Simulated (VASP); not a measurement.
Set up this calculation in VASP 6.6.1, as the native input.

| Quantity | Value |
| --- | --- |
| Task | single point |
| Functional | PBE |
| Potentials or basis | VASP PAW PBE potentials, release 64 (B, Bi_d, Al) |
| Cutoff | 500 eV |
| k mesh | 4 × 4 × 4 |
| Occupations | methfessel-paxton, width 0.2 eV |
| Spin | no spin polarisation |
| Dipole correction | no |
| Further INCAR settings | ALGO = Normal; EDIFF = 1e-06; NBANDS = 26 |

The structure of AlBi2B lies in POSCAR:

```
AlBi2B
1.0
    4.1739651924      0.0000000000      0.0000000000
    0.0000000000      4.1739651924      0.0000000000
    0.0000000000      0.0000000000      6.0807120756
B Bi Al
1 2 1
Direct
    0.0000000000      0.0000000000      0.0000000000
    0.0000000000      0.5000000000      0.2171158110
    0.5000000000      0.0000000000      0.7828841890
    0.5000000000      0.5000000000      0.5000000000
```

The input as run:

INCAR

```
SYSTEM = AlBi2B
ALGO = Normal
EDIFF = 1E-6
ENCUT = 500
GGA = PE
GGA_COMPAT = .False.
ISIF = 2
ISMEAR = 1
LASPH = .True.
LCHARG = .False.
LREAL = .False.
LWAVE = .False.
NBANDS = 26
NELM = 120
PREC = Accurate
SIGMA = 0.2
```

KPOINTS

```
k-points
0
Gamma
  4 4 4
  0 0 0
```

Potentials or basis: VASP PAW PBE potentials, release 64 (B, Bi_d, Al).

Command:

```console
$ cat potpaw_PBE.64/B/POTCAR potpaw_PBE.64/Bi_d/POTCAR potpaw_PBE.64/Al/POTCAR > POTCAR
$ mpirun -np 1 vasp_std > vasp.out
```

It gave:

- Pressure: 1.4 GPa
- Largest force: 0.133 eV/Å
- Band gap on the k mesh: zero (bands 18 and 19 overlap by 0.66 eV)

Caveat: the k points lie up to 0.38 Å⁻¹ apart, too coarse for converged energies and pressures of a metal; spin-orbit coupling is left out, which moves the levels of the heavy elements.

Wall time 54 s on 1 thread of Intel Xeon 8481C, with other jobs on the host, peak memory 0.21 GiB.
